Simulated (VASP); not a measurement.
Zr2Pb3C3:

```
CELL_PARAMETERS angstrom
3.27946 -3.46713 0.00000
3.27946 3.46713 0.00000
0.00000 0.00000 7.57121
ATOMIC_POSITIONS crystal
Zr 0.00000 0.00000 0.65435
Zr 0.00000 0.00000 0.34565
Pb 0.50000 0.50000 0.00000
Pb 0.18179 0.81821 0.00000
Pb 0.81821 0.18179 0.00000
C 0.78265 0.78265 0.50000
C 0.21735 0.21735 0.50000
C 0.50000 0.50000 0.50000
```

The cell was generated, and may not be a known phase.

```yaml
Program: VASP 6.6.1
Task: relaxation of cell and atoms
Functional: PBE
Potentials_or_basis: VASP PAW PBE potentials, release 64 (Zr_sv, Pb_d, C)
Cutoff: 600 eV
k_mesh: 4 × 4 × 2
Occupations: gaussian, width 0.2 eV
Spin: no spin polarisation
```

At the start: pressure 43.0 GPa; volume 21.52 Å³/atom.

Question: How do energy, volume and symmetry change on relaxing?

Answer: Over 22 steps the energy falls by 2509.3 meV/atom and the volume is 28.69 Å³/atom (+33.3 %); space group Cmmm (No. 65, to 0.1 Å) before and after.

Step by step:
```tsv
step	energy change (eV)	largest force (eV/Å)	pressure (GPa)	volume (Å³)
1	0.0000	13.2761	43.04	172.17
2	-10.0996	5.3340	-3.90	351.09
3	-13.1181	6.7870	-4.56	245.01
4	-11.4130	39.3391	11.93	242.94
5	-18.6405	2.6521	-4.29	246.23
6	-18.6692	3.3555	-3.97	246.17
7	-18.6796	4.0565	-3.66	246.11
8	-19.7657	2.8171	1.00	226.17
9	-19.8759	1.0958	-0.71	230.46
10	-19.8341	2.5152	3.36	224.19
11	-19.9476	0.6619	0.96	227.65
12	-20.0072	0.4296	0.22	230.26
13	-20.0356	0.5542	-0.67	233.61
14	-20.0458	1.1052	-0.67	232.18
15	-20.0539	0.4559	-0.68	232.76
16	-20.0622	0.2566	0.71	228.55
17	-20.0656	0.2153	0.21	230.02
18	-20.0715	0.1053	0.07	229.94
19	-20.0720	0.1803	0.03	229.92
20	-20.0714	0.3817	-0.28	230.02
21	-20.0733	0.0943	-0.11	229.96
22	-20.0746	0.0703	0.03	229.52
```

Final structure:
```
Zr Pb C
1.0
     2.81104   -5.07598    0.00000
     2.81104    5.07598    0.00000
     0.00000    0.00000    8.04284
Zr Pb C
2 3 3
Cartesian
  0.0000 0.0000 5.5904
  0.0000 0.0000 2.4525
  2.8110 0.0000 8.0428
  2.8110 3.3160 8.0428
  2.8110 -3.3160 8.0428
  4.1257 0.0000 4.0214
  1.4963 0.0000 4.0214
  2.8110 0.0000 4.0214
```

Caveat: the k points lie up to 0.39 Å⁻¹ apart in the final cell, too coarse for converged energies and pressures of a metal; the volume moved by over 15 % at a fixed basis, so the end points are rough; the relaxation stopped at a loose force limit of 0.08 eV/Å, so its end isn't a converged minimum.

Time and hardware: the PBE cell relaxation behind this (8 atoms in its input) needed 45 min of wall time on one MPI rank of Intel Xeon 6975P-C (Granite Rapids). The command was `mpirun -np 1 vasp_std > vasp.out`. The host was shared with other jobs, which can slow a run.
